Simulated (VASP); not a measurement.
# Si3O (R-3c) in VASP: a series of runs, part 2 of 3

VASP 6.6.1. Earlier steps stand in the parts before.

**3. Single point, PBE**

This run uses another cell than the first one, of 12.89 Å³/atom.

Input file INCAR:

```
ALGO = Normal ; EDIFF = 1E-6
ENCUT = 600 ; GGA = PE
GGA_COMPAT = F ; ISIF = 2
ISMEAR = 0 ; LASPH = T
LCHARG = T ; LELF = T
LREAL = F ; LVHAR = T
LWAVE = F ; NBANDS = 28
NELM = 120 ; PREC = Accurate
SIGMA = 0.1
```

Input file KPOINTS:

```
k-points
0
Gamma
  12 12 12
```

Input file POSCAR:

```
Si3O
1.0
    2.7646707426      1.5961833975      3.8959081036
   -2.7646707426      1.5961833975      3.8959081036
    0.0000000000     -3.1923667949      3.8959081036
Si O
6 2
Direct
    0.0198797427      0.4801202573      0.7500000000
    0.7500000000      0.0198797427      0.4801202573
    0.4801202573      0.7500000000      0.0198797427
    0.9801202573      0.5198797427      0.2500000000
    0.2500000000      0.9801202573      0.5198797427
    0.5198797427      0.2500000000      0.9801202573
    0.5000000000      0.5000000000      0.5000000000
    0.0000000000      0.0000000000      0.0000000000
```

Potentials or basis: VASP PAW PBE potentials, release 64 (Si, O).

Command:

```bash
> cat potpaw_PBE.64/Si/POTCAR potpaw_PBE.64/O/POTCAR > POTCAR
> mpirun -np 1 vasp_std > vasp.out
```

OUTCAR:

```text
EDIFF = 1E-6
   ENCUT = 600
   GGA = PE
   ISIF = 2
   ISMEAR = 0
   LASPH = T
   LREAL = F
   NELM = 120
   PREC = Accurate

 ion  position               nearest neighbor table
   1  0.020  0.480  0.750-   7 2.26   8 2.26   4 2.53   4 2.53   2 2.58   3 2.58   5 2.82   6 2.82
                             5 2.82   6 2.82
   2  0.750  0.020  0.480-   8 2.26   7 2.26   5 2.53   5 2.53   1 2.58   3 2.58   6 2.82   6 2.82
                             4 2.82   4 2.82
   3  0.480  0.750  0.020-   7 2.26   8 2.26   6 2.53   6 2.53   1 2.58   2 2.58   5 2.82   5 2.82
                             4 2.82   4 2.82
   4  0.980  0.520  0.250-   7 2.26   8 2.26   1 2.53   1 2.53   6 2.58   5 2.58   2 2.82   3 2.82
                             3 2.82   2 2.82
   5  0.250  0.980  0.520-   8 2.26   7 2.26   2 2.53   2 2.53   4 2.58   6 2.58   3 2.82   3 2.82
                             1 2.82   1 2.82
   6  0.520  0.250  0.980-   7 2.26   8 2.26   3 2.53   3 2.53   4 2.58   5 2.58   2 2.82   2 2.82
                             1 2.82   1 2.82
   7  0.500  0.500  0.500-   3 2.26   6 2.26   5 2.26   2 2.26   1 2.26   4 2.26
   8  0.000  0.000  0.000-   2 2.26   5 2.26   3 2.26   6 2.26   1 2.26   4 2.26

  LATTYP: Found a trigonal (rhomboedric) cell.
 ALAT       =     5.0367951820
 COS(alpha) =     0.3974289715

  Lattice vectors:

 A1 = (   2.7646707426,   1.5961833975,   3.8959081036)
 A2 = (  -2.7646707426,   1.5961833975,   3.8959081036)
 A3 = (   0.0000000000,  -3.1923667949,   3.8959081036)

Analysis of symmetry for initial positions (statically):
=====================================================================
 Subroutine PRICEL returns:
 Original cell was already a primitive cell.

 Routine SETGRP: Setting up the symmetry group for a
 trigonal (rhombohedral) supercell.

 Subroutine GETGRP returns: Found 12 space group operations
 (whereof  6 operations were pure point group operations)
 out of a pool of 12 trial point group operations.

The static configuration has the point symmetry S_6 .
 The point group associated with its full space group is D_3d.

Analysis of symmetry for dynamics (positions and initial velocities):
=====================================================================
 Subroutine PRICEL returns:
 Original cell was already a primitive cell.

 Routine SETGRP: Setting up the symmetry group for a
 trigonal (rhombohedral) supercell.

 Subroutine GETGRP returns: Found 12 space group operations
 (whereof  6 operations were pure point group operations)
 out of a pool of 12 trial point group operations.

The dynamic configuration has the point symmetry S_6 .
 The point group associated with its full space group is D_3d.

 Subroutine INISYM returns: Found 12 space group operations
 (whereof  6 operations are pure point group operations),
 and found     1 'primitive' translations

----------------------------------------------------------------------------------------

                                     Primitive cell

  volume of cell :     103.1540

  direct lattice vectors                    reciprocal lattice vectors
     2.764670743  1.596183397  3.895908104     0.180853362  0.104415738  0.085559855
    -2.764670743  1.596183397  3.895908104    -0.180853362  0.104415738  0.085559855
     0.000000000 -3.192366795  3.895908104     0.000000000 -0.208831475  0.085559855

  length of vectors
     5.036795182  5.036795182  5.036795182     0.225679139  0.225679139  0.225679139

  position of ions in fractional coordinates (direct lattice)
     0.019879743  0.480120257  0.750000000
[... 74 lines left out ...]
   total plane-waves  NPLWV =  64000
   dimension x,y,z NGX =    40 NGY =   40 NGZ =   40
   dimension x,y,z NGXF=    80 NGYF=   80 NGZF=   80
   ions per type =               6   2
   NGX,Y,Z   is equivalent  to a cutoff of  13.20, 13.20, 13.20 a.u.
   NGXF,Y,Z  is equivalent  to a cutoff of  26.41, 26.41, 26.41 a.u.
 SYSTEM =  unknown system
   PREC   = accura    normal or accurate (medium, high low for compatibility)
   ISTART =      0    job   : 0-new  1-cont  2-samecut
   ICHARG =      2    charge: 1-file 2-atom 10-const
   ISPIN  =      1    spin polarized calculation?
   LNONCOLLINEAR =      F non collinear calculations
   LSORBIT =      F    spin-orbit coupling
   LASPH  =      T    aspherical Exc in radial PAW
   ENCUT  =  600.0 eV  44.10 Ry    6.64 a.u.  10.06 10.06 10.06*2*pi/ulx,y,z
   NELM   =    120;   NELMIN=  2; NELMDL= -5     # of ELM steps
   EDIFF  = 0.1E-05   stopping-criterion for ELM
   LREAL  =      F    real-space projection
   EDIFFG = 0.1E-04   stopping-criterion for IOM
   NSW    =      0    number of steps for IOM
   IBRION =     -1    ionic relax: 0-MD 1-quasi-New 2-CG
   NFREE  =      0    steps in history (QN), initial steepest desc. (CG)
   ISIF   =      2    stress and relaxation
   ISYM   =      2    0-nonsym 1-usesym 2-fastsym
   POTIM  = 0.5000    time-step for ionic-motion
   TEBEG  =    0.0;   TEEND  =   0.0 temperature during run
   PSTRESS=    0.0 pullay stress
   NELECT =      36.0000    total number of electrons
   NUPDOWN=      -1.0000    fix difference up-down
   EMIN   =  10.00;   EMAX   =-10.00  energy-range for DOS
   EFERMI =   0.00;   METHOD = LEGACY
   ISMEAR =     0;   SIGMA  =   0.10  broadening in eV -4-tet -1-fermi 0-gaus
   EFERMI_NEDOS =   21; number of points for ismear=-14 and -15
   IALGO  =     38    algorithm
   IMIX   =      4    mixing-type and parameters
     AMIX     =   0.40;   BMIX     =  1.00
     AMIX_MAG =   1.60;   BMIX_MAG =  1.00
  volume/ion in A,a.u.               =      12.89        87.01
  Fermi-wavevector in a.u.,A,eV,Ry     =   1.152604  2.178107 18.075298  1.328497
  Thomas-Fermi vector in A             =   2.289254
   LORBIT       =      0    0 simple, 1 ext, 2 COOP (PROOUT), +10 PAW based schemes
   GGA     = PE    functional components
   LHFCALC =     F    Hartree Fock is set to
   AEXX    =    0.0000 exact exchange contribution
   IVDW    =     0    specifies the selected vdW correction
   LEPSILON=     F    determine dielectric tensor
   LRPA    =     F    only Hartree local field effects (RPA)
 non-spin polarized calculation
 Gauss-broadening in eV      SIGMA  =   0.10
  energy-cutoff  :      600.00
  volume of cell :      103.15
 maximum number of plane-waves:      3468
   NGX = 21   NGY = 21   NGZ = 21

 number of electron      35.9999998 magnetization

 Free energy of the ion-electron system (eV)
  ---------------------------------------------------
  ext. energy  EPLUGINS =         0.00000000
  ---------------------------------------------------
  free energy    TOTEN  =       -41.07754322 eV

  energy without entropy =      -41.06493408  energy(sigma->0) =      -41.07123865

 E-fermi :   9.4165     XC(G=0): -11.1919

 val. band max:        9.4121569322   @ k =  -0.4167   0.3333   0.3333
 cond. band min:       9.4197841487   @ k =   0.4167   0.1667   0.1667
 fundamental gap:      0.0076272165
 Fermi energy:         9.4165119824

 k-point     1 :       0.0000    0.0000    0.0000
  band No.  band energies     occupation
      1     -10.7238      2.00000
      2     -10.1331      2.00000
      3      -2.6303      2.00000
      4       0.7043      2.00000
      5       0.7043      2.00000
      6       1.6379      2.00000
[... 733 lines left out ...]
     27      13.8461      0.00000
     28      14.8075      0.00000

 [... further k-points ...]

------------------------ aborting loop because EDIFF is reached ----------------------------------------

  FORCE on cell =-STRESS in cart. coord.  units (eV):
  Direction    XX          YY          ZZ          XY          YZ          ZX
  --------------------------------------------------------------------------------------
  -------------------------------------------------------------------------------------
  Total       -0.0442761     -0.0442761     -0.0681188      0.0000000     -0.0000000     -0.0000000
  in kB       -0.6876916     -0.6876916     -1.0580141      0.0000000     -0.0000000     -0.0000000
  external PRESSURE =      -0.8111325 kB  Pullay stress =       0.0000000 kB

 VOLUME and BASIS-vectors are now :
 -----------------------------------------------------------------------------
  energy-cutoff  :      600.00
  volume of cell :      103.15
      direct lattice vectors                 reciprocal lattice vectors
     2.764670743  1.596183397  3.895908104     0.180853362  0.104415738  0.085559855
    -2.764670743  1.596183397  3.895908104    -0.180853362  0.104415738  0.085559855
     0.000000000 -3.192366795  3.895908104     0.000000000 -0.208831475  0.085559855

 POSITION                                       TOTAL-FORCE (eV/Angst)
 -----------------------------------------------------------------------------------
     -1.27241     -1.59618      4.86989        -0.009136      0.000000      0.000000
      2.01854     -0.30385      4.86989         0.004568     -0.007912     -0.000000
     -0.74613      1.90003      4.86989         0.004568      0.007912     -0.000000
      1.27241      1.59618      6.81784         0.009136      0.000000     -0.000000
     -2.01854      0.30385      6.81784        -0.004568      0.007912     -0.000000
      0.74613     -1.90003      6.81784        -0.004568     -0.007912     -0.000000
      0.00000      0.00000      5.84386        -0.000000      0.000000     -0.000000
      0.00000      0.00000      0.00000         0.000000     -0.000000     -0.000000
 -----------------------------------------------------------------------------------
    total drift:                               -0.000000      0.000000      0.000000

  FREE ENERGIE OF THE ION-ELECTRON SYSTEM (eV)
  ---------------------------------------------------
  free  energy   TOTEN  =       -41.0775432231 eV

  energy  without entropy=      -41.0649340798  energy(sigma->0) =      -41.07123865
```

Run time: 13 min. Hardware: 1 thread of AMD EPYC 9755, shared host; peak memory 0.55 GiB.

What came out:

```yaml
Free_energy: -41.0775 eV
Pressure: -0.1 GPa
Largest_force: 0.009 eV/Å
Band_gap_on_the_k_mesh: zero (bands 18 and 19 overlap by 1.39 eV)
```

Forces on the atoms (eV/Å):
```
Si  -0.009  0.000  0.000
Si   0.005 -0.008  0.000
Si   0.005  0.008  0.000
Si   0.009  0.000  0.000
Si  -0.005  0.008  0.000
Si  -0.005 -0.008  0.000
O    0.000  0.000  0.000
O    0.000  0.000  0.000
```

Levels at points of the mesh, in eV from the Fermi level:
```csv
k point,band 15,band 16,band 17,band 18,band 19,band 20,band 21,band 22
"(0.00, 0.00, 0.00)",-4.00,-1.05,-1.05,-0.14,0.42,0.42,1.81,2.27
"(0.50, 0.00, 0.00)",-3.10,-3.10,-0.45,-0.45,0.70,0.70,2.22,2.22
"(0.50, 0.50, 0.00)",-2.56,-2.46,-0.68,-0.34,0.50,0.94,0.97,1.20
"(0.50, 0.50, 0.50)",-2.78,-2.78,0.65,0.65,0.65,0.65,3.71,3.71
```

[end of part 2 of 3]
